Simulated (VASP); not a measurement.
Crystal: Si2Te3.

```
Si Te
1.0
     6.12234    0.00000    0.00000
     0.00000    2.96897    0.00000
    -0.66295    0.00000    7.33328
Si Te
2 3
Direct
  0.32168 0.00000 0.57132
  0.67832 0.00000 0.42868
  0.93983 0.00000 0.74252
  0.50000 0.00000 0.00000
  0.06017 0.00000 0.25748
```

The cell was built from a structure type or drawn by symmetry, and may not be a known phase.

- Program: VASP 6.6.1
- Task: relaxation of cell and atoms
- Functional: PBE
- Potentials or basis: VASP PAW PBE potentials, release 64 (Si, Te)
- Cutoff: 500 eV
- k mesh: 6 × 12 × 6
- Occupations: gaussian, width 0.1 eV
- Spin: no spin polarisation

At the start: pressure 0.3 GPa; volume 26.66 Å³/atom.

**Question.** Where does the relaxation end?

**Answer.** Over 17 steps the energy falls by 6.2 meV/atom and the volume is 26.34 Å³/atom (-1.2 %); space group P2/m (No. 10, to 0.1 Å) before and after.

Step by step:
```
step  energy change (eV)  largest force (eV/Å)  pressure (GPa)  volume (Å³)
   1              0.0000                0.2328            0.27       133.30
   2             -0.0085                0.1638           -0.20       134.15
   3             -0.0088                0.1538           -0.29       134.33
   4             -0.0133                0.1050           -0.09       133.67
   5             -0.0153                0.0994            0.17       132.86
   6             -0.0173                0.0617           -0.08       133.22
   7             -0.0176                0.0805           -0.24       133.45
   8             -0.0191                0.0823           -0.21       133.22
   9             -0.0233                0.0882           -0.12       132.51
  10             -0.0278                0.0678            0.12       131.06
  11             -0.0291                0.0503           -0.01       131.32
  12             -0.0291                0.0501           -0.01       131.32
  13             -0.0298                0.0340            0.05       131.26
  14             -0.0303                0.0151            0.15       131.17
  15             -0.0307                0.0124           -0.02       131.58
  16             -0.0307                0.0124           -0.05       131.69
  17             -0.0308                0.0094           -0.04       131.71
```

Final structure:
```
Si Te
1.0
     6.23427    0.00000    0.04097
     0.00000    2.96813    0.00000
    -0.62865    0.00000    7.11352
Si Te
2 3
Direct
  0.32393 0.00000 0.58485
  0.67607 0.00000 0.41515
  0.92820 0.00000 0.74565
  0.50000 0.00000 0.00000
  0.07180 0.00000 0.25435
```

The PBE cell relaxation behind this (5 atoms in its input) took 28 min (wall time) on one MPI rank of Intel Xeon Platinum 8488C (Sapphire Rapids). Command: `mpirun -np 1 vasp_std > vasp.out`. The host was shared with other jobs, which can slow a run.
